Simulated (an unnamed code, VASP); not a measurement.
One calculation of CdHgS2, two programs

```
CELL_PARAMETERS angstrom
-0.00910 4.23516 -0.00019
-0.01101 -0.00086 5.92454
8.45296 -0.01894 -0.01608
ATOMIC_POSITIONS crystal
Cd 0.99877 0.99869 0.49995
Cd 0.00263 0.00073 0.99872
Hg 0.50020 0.49763 0.24956
Hg 0.49730 0.50107 0.75050
S 0.00043 0.24580 0.25042
S 0.99860 0.24739 0.74988
S 0.50291 0.75475 0.00109
S 0.49917 0.75394 0.49989
```

Change from the starting cell: cell x2, atoms moved at random (sigma 0.1 Å) and cell strained at random (1.5 %), then relaxed without symmetry.

Alike in both runs: functional PBE; k mesh 6 × 4 × 4; occupations gaussian, width 0.2 eV; no spin polarisation.

The unnamed code relaxed the structure, and its values are those at the end. VASP's run is a single point on that final structure, the one shown.

|  | VASP | unnamed code |
| --- | --- | --- |
| version | VASP 6.6.1 | unnamed code |
| potentials or method | VASP PAW PBE potentials, release 64 (Cd, Hg, S), cutoff 520 eV | scalar-relativistic, plane waves, PAW |
| valence electrons in the cell | 72 | 104 |

```csv
,VASP,unnamed code,unnamed code less VASP
gap on the k mesh at the Fermi level (eV),0.21,0.22,+0.001
least direct gap on the mesh (eV),0.21,0.22,+0.001
pressure (GPa),0.1,-0.1,-0.23
rms of the force components (eV/Å),0.012,0.011,-0.0004
```

VASP's potentials hold 72 valence electrons a cell and the unnamed code's 104, so a difference there can come from the potentials and not from the codes.

Spin-orbit coupling is off throughout.

Cost of the runs:

|  | unnamed code | VASP |
| --- | --- | --- |
| wall time | 5.2 min | not given |
| run on | 1 thread | 1 core |
| processor | Arm Neoverse V2 | Intel Xeon 8259CL |
| launch command | `dft run input.yaml --threads 1 --pin off --max-ram 2560MiB --backend cpu --events-out ev --progress --plain --runs-dir out` | `mpirun -np 1 vasp_std > vasp.out` |

Each run was timed once on a shared host, so it is rough. The unnamed code's time covers its whole relaxation, of 4 steps. The unnamed code was a development build. These times show the scale of the cost.
